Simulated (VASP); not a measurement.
# PtSe2 in VASP: further runs, part 2 of 2

VASP 6.6.1. Earlier steps stand in the parts before.

**4. Relaxation of cell and atoms, PBE**

This run uses another cell than the first one, of 24.98 Å³/atom.

Input file INCAR:

```
SYSTEM = PtSe2
ALGO     = Normal         ! electronic algorithm
EDIFF    = 1E-6           ! SCF threshold, eV
EDIFFG   = -0.04          ! ionic threshold
ENCUT    = 600            ! plane-wave cutoff, eV
GGA      = PE             ! functional
IBRION   = 2              ! ionic algorithm
ISIF     = 3              ! what is computed and relaxed
ISMEAR   = 0              ! smearing method
LASPH    = .True.         ! aspherical terms in the spheres
LCHARG   = .False.        ! write CHGCAR
LREAL    = .False.        ! projectors in reciprocal space
LWAVE    = .False.        ! write WAVECAR
NELM     = 60             ! most SCF steps
NSW      = 90             ! ionic steps
PREC     = Accurate       ! precision mode
SIGMA    = 0.1            ! smearing width, eV
```

Input file KPOINTS:

```
k-points
0
Gamma
  4 4 6
  0 0 0
```

Input file POSCAR:

```
PtSe2
1.0
    2.6924710928     -3.7823370136      0.0000000000
    2.6924710928      3.7823370136      0.0000000000
    0.0000000000      0.0000000000      3.6797401780
Pt Se
1 2
Direct
    0.0000000000      0.0000000000      0.4206393488
    0.5000000000      0.0000000000      0.6576675606
    0.0000000000      0.5000000000      0.6576675606
```

On the command line:

```bash
$ cat potpaw_PBE.64/Pt/POTCAR potpaw_PBE.64/Se/POTCAR > POTCAR
$ mpirun -np 1 vasp_std > vasp.out
```

It took 2.1 min on 1 thread of Intel Xeon 6975P-C (Granite Rapids), shared host; peak memory 0.24 GiB.

The run converged. Its results:

| Item | Value |
| --- | --- |
| Free energy | -12.5649 eV |
| Relaxed volume | 25.02 Å³/atom |
| Relaxed cell | a = 4.584 Å, b = 4.584 Å, c = 3.744 Å, α = 90.00°, β = 90.00°, γ = 107.45° |
| Space group after relaxing (to 0.1 Å) | Cmm2 (No. 35) |
| Energy gained by relaxing | 6.1 meV/atom |
| Ionic steps | 11 |
| Pressure after relaxing | 0.0 GPa |
| Largest force after relaxing | 0.018 eV/Å |
| Band gap on the k mesh | zero (bands 11 and 12 overlap by 0.84 eV) |

Forces on the atoms (eV/Å):
```
Pt   0.000  0.000 -0.018
Se   0.000  0.000  0.009
Se   0.000  0.000  0.009
```

The path:
| step | energy change (eV) | largest force (eV/Å) | pressure (GPa) | volume (Å³) |
| --- | --- | --- | --- | --- |
| 1 | 0.0000 | 0.2577 | 0.22 | 74.95 |
| 2 | -0.0063 | 0.1626 | -0.22 | 75.31 |
| 3 | -0.0108 | 0.0797 | -1.09 | 76.01 |
| 4 | -0.0130 | 0.0955 | -0.95 | 75.87 |
| 5 | -0.0155 | 0.1290 | -0.66 | 75.62 |
| 6 | -0.0158 | 0.1466 | -0.53 | 75.49 |
| 7 | -0.0170 | 0.0929 | -0.30 | 75.31 |
| 8 | -0.0179 | 0.0007 | 0.08 | 75.00 |
| 9 | -0.0179 | 0.0123 | 0.14 | 74.96 |
| 10 | -0.0181 | 0.0149 | 0.06 | 75.00 |
| 11 | -0.0182 | 0.0183 | -0.05 | 75.06 |

Final structure:
```
CELL_PARAMETERS angstrom
2.71234 -3.69581 0.00000
2.71234 3.69581 0.00000
0.00000 0.00000 3.74401
ATOMIC_POSITIONS crystal
Pt 0.00000 0.00000 0.40856
Se 0.50000 0.00000 0.66371
Se 0.00000 0.50000 0.66371
```

Levels at points of the mesh, in eV from the Fermi level:
```tsv
k point	band 7	band 8	band 9	band 10	band 11	band 12	band 13	band 14	band 15
(0.00, 0.00, 0.00)	-2.77	-2.52	-1.02	-0.66	-0.49	1.73	1.98	3.73	4.42
(0.50, 0.00, 0.00)	-2.28	-1.97	-1.68	-0.78	-0.52	-0.01	1.47	4.16	6.25
(0.50, 0.50, 0.00)	-2.54	-2.04	-1.45	-1.28	0.28	2.35	4.87	5.19	6.39
(0.00, 0.00, 0.50)	-2.92	-2.69	-1.13	0.32	0.40	1.16	3.27	3.95	5.65
(0.50, 0.00, 0.50)	-3.26	-1.61	-1.25	-1.25	-0.38	0.29	0.47	3.70	6.26
(0.50, 0.50, 0.50)	-2.69	-1.84	-1.83	-1.52	-1.11	0.81	2.25	4.72	5.24
```

Caveat: spin-orbit coupling is left out, which moves the levels of the heavy elements.

**5. Single point, PBE, collinear spin**

Input file INCAR:

```
SYSTEM = PtSe2
ALGO = Normal ; EDIFF = 1E-6
ENCUT = 520 ; GGA = PE
ISIF = 2 ; ISMEAR = 0
ISPIN = 2 ; LASPH = .TRUE.
LCHARG = .FALSE. ; LMAXMIX = 4
LORBIT = 11 ; LREAL = .FALSE.
LWAVE = .FALSE. ; MAGMOM = 1 0 0
NBANDS = 22 ; NELM = 150
PREC = Accurate ; SIGMA = 0.1
```

Input file KPOINTS:

```
k-points
0
G
  4 4 6
  0 0 0
```

Input file POSCAR:

```
PtSe2
1.0
    2.7130915752     -3.6940126989      0.0000000000
    2.7130915752      3.6940126989      0.0000000000
    0.0000000000      0.0000000000      3.7094250778
Pt Se
1 2
Direct
    0.0000000000      0.0000000000      0.5939835134
    0.0000000000      0.5000000000      0.3350210083
    0.5000000000      0.0000000000      0.3350210083
```

On the command line:

```bash
$ cat potpaw_PBE.64/Pt/POTCAR potpaw_PBE.64/Se/POTCAR > POTCAR
$ mpirun -np 1 vasp_std > vasp.out
```

It took 44 s on 1 thread of Intel Xeon 6975P-C (Granite Rapids), shared host; peak memory 0.25 GiB.

The run converged. Its results:

```
Free energy                                           : -12.5650 eV
Pressure                                              : 0.0 GPa
Largest force                                         : 0.026 eV/Å
Band gap on the k mesh                                : zero (filled and empty bands overlap)
Net moment                                            : 0.00 μB per cell
Valence electrons inside the program's atomic spheres : Pt 9.21; Se 3.72
```

Forces in eV/Å, atoms in the order of the input:
```
Pt   0.000  0.000  0.026
Se   0.000  0.000 -0.013
Se   0.000  0.000 -0.013
```

Levels at points of the mesh, in eV from the Fermi level:
Spin up:
```tsv
k point	band 8	band 9	band 10	band 11	band 12	band 13	band 14	band 15
(0.00, 0.00, 0.00)	-2.52	-1.03	-0.71	-0.53	1.71	1.98	3.69	4.44
(0.50, 0.00, 0.00)	-1.99	-1.72	-0.75	-0.57	-0.03	1.46	4.19	6.27
(0.50, 0.50, 0.00)	-2.06	-1.40	-1.29	0.32	2.33	4.83	5.25	6.41
(0.00, 0.00, 0.50)	-2.70	-1.12	0.33	0.41	1.13	3.27	3.93	5.60
(0.50, 0.00, 0.50)	-1.64	-1.26	-1.24	-0.41	0.25	0.49	3.67	6.21
(0.50, 0.50, 0.50)	-1.87	-1.85	-1.54	-1.17	0.75	2.21	4.68	5.21
```
Spin down:
```csv
k point,band 7,band 8,band 9,band 10,band 11,band 12,band 13,band 14,band 15,band 16
"(0.00, 0.00, 0.00)",-2.79,-2.52,-1.03,-0.71,-0.53,1.71,1.98,3.69,4.44,6.50
"(0.50, 0.00, 0.00)",-2.30,-1.99,-1.72,-0.75,-0.57,-0.03,1.46,4.19,6.27,7.89
"(0.50, 0.50, 0.00)",-2.56,-2.06,-1.40,-1.29,0.32,2.33,4.83,5.25,6.41,6.70
"(0.00, 0.00, 0.50)",-2.94,-2.70,-1.12,0.33,0.41,1.13,3.27,3.93,5.60,5.63
"(0.50, 0.00, 0.50)",-3.27,-1.64,-1.26,-1.24,-0.41,0.25,0.49,3.67,6.21,8.14
"(0.50, 0.50, 0.50)",-2.75,-1.87,-1.85,-1.54,-1.17,0.75,2.21,4.68,5.21,9.17
```

Caveat: spin-orbit coupling is left out, which moves the levels of the heavy elements.

**6. Single point, PBE**

This run uses another cell than the first one, of 26.72 Å³/atom.

Input file INCAR:

```
SYSTEM = PtSe2
  PREC = Accurate
  ENCUT = 520
  EDIFF = 1E-7
  ISMEAR = 0
  SIGMA = 0.1
  LREAL = .False.
  LASPH = .True.
  NELM = 100
  ALGO = Normal
  ISIF = 2
  LWAVE = .False.
  LCHARG = .False.
  GGA = PE
  NBANDS = 18
```

Input file KPOINTS:

```
Automatic mesh
0
Gamma
  10 10 12
  0 0 0
```

Input file POSCAR:

```
PtSe2
1.0
    2.6741049325     -3.7947828260      0.0000000000
    2.6741049325      3.7947828260      0.0000000000
    0.0000000000      0.0000000000      3.9501125497
Pt Se
1 2
Direct
    0.0000000000      0.0000000000      0.5603979749
    0.0000000000      0.5000000000      0.3518137776
    0.5000000000      0.0000000000      0.3518137776
```

Potentials or basis: VASP PAW PBE potentials, release 64 (Pt, Se).

On the command line:

```bash
$ cat potpaw_PBE.64/Pt/POTCAR potpaw_PBE.64/Se/POTCAR > POTCAR
$ mpirun -np 1 vasp_std > vasp.out
```

Run time: 1.7 min. Hardware: 1 thread of Intel Xeon 6975P-C (Granite Rapids), shared host; peak memory 0.43 GiB.

The run converged. Its results:

* Free energy: -12.5950 eV
* Pressure: 0.0 GPa
* Largest force: 0.026 eV/Å
* Band gap on the k mesh: zero (bands 11 and 12 overlap by 0.46 eV)

Forces on the atoms (eV/Å):
```
Pt   0.000  0.000  0.026
Se   0.000  0.000 -0.013
Se   0.000  0.000 -0.013
```

Levels at points of the mesh, in eV from the Fermi level:
```
           k point  band 7  band 8  band 9  band 10  band 11  band 12  band 13  band 14  band 15  band 16
(0.00, 0.00, 0.00)   -2.64   -2.37   -0.94    -0.40    -0.36     1.87     1.95     4.10     4.28     6.52
(0.50, 0.00, 0.00)   -2.12   -1.71   -1.58    -0.87    -0.34     0.09     1.34     4.34     6.03     7.80
(0.50, 0.50, 0.00)   -2.43   -1.81   -1.55    -1.17     0.27     2.62     5.01     5.31     6.24     6.89
(0.00, 0.00, 0.50)   -2.96   -2.62   -0.92     0.02     0.16     1.15     2.94     4.21     5.78     6.19
(0.50, 0.00, 0.50)   -3.23   -1.32   -1.16    -1.00    -0.27     0.15     0.60     3.88     6.58     8.22
(0.50, 0.50, 0.50)   -2.42   -1.54   -1.47    -1.26    -0.55     1.44     2.60     5.22     5.40     8.81
```

Caveat: spin-orbit coupling is left out, which moves the levels of the heavy elements.

**7. Overview**

```tsv
task	spin	cell	k mesh	cutoff (eV)	gap on the mesh (eV)	pressure (GPa)	largest force (eV/Å)
single point	off	a = 4.583, b = 4.583, c = 3.709 Å, angles 90.0, 90.0, 107.4°, 3 atoms, atomic positions A	4 × 4 × 6	520	none	0.0	0.03
single point	off	a = 5.385, b = 7.565, c = 3.680 Å, 6 atoms, atomic positions B	4 × 4 × 4	520	none	0.0	0.01
relaxation of cell and atoms	off	relaxed from a = 4.643, b = 4.643, c = 3.680 Å, angles 90.0, 90.0, 109.1°, 3 atoms, atomic positions C	4 × 4 × 6	600	none	0.0	0.02
single point	collinear	a = 4.583, b = 4.583, c = 3.709 Å, angles 90.0, 90.0, 107.4°, 3 atoms, atomic positions A	4 × 4 × 6	520	none	0.0	0.03
single point	off	a = 4.642, b = 4.642, c = 3.950 Å, angles 90.0, 90.0, 109.7°, 3 atoms, atomic positions D	10 × 10 × 12	520	none	0.0	0.03
```

Alike in all rows: level PBE; potentials or basis VASP PAW PBE potentials, release 64 (Pt, Se); smearing gaussian 0.1 eV.

Caveats: some runs use coarse meshes; spin-orbit coupling is left out, which moves the levels of the heavy elements.

Absolute energies hang on the potentials; compare differences alone.
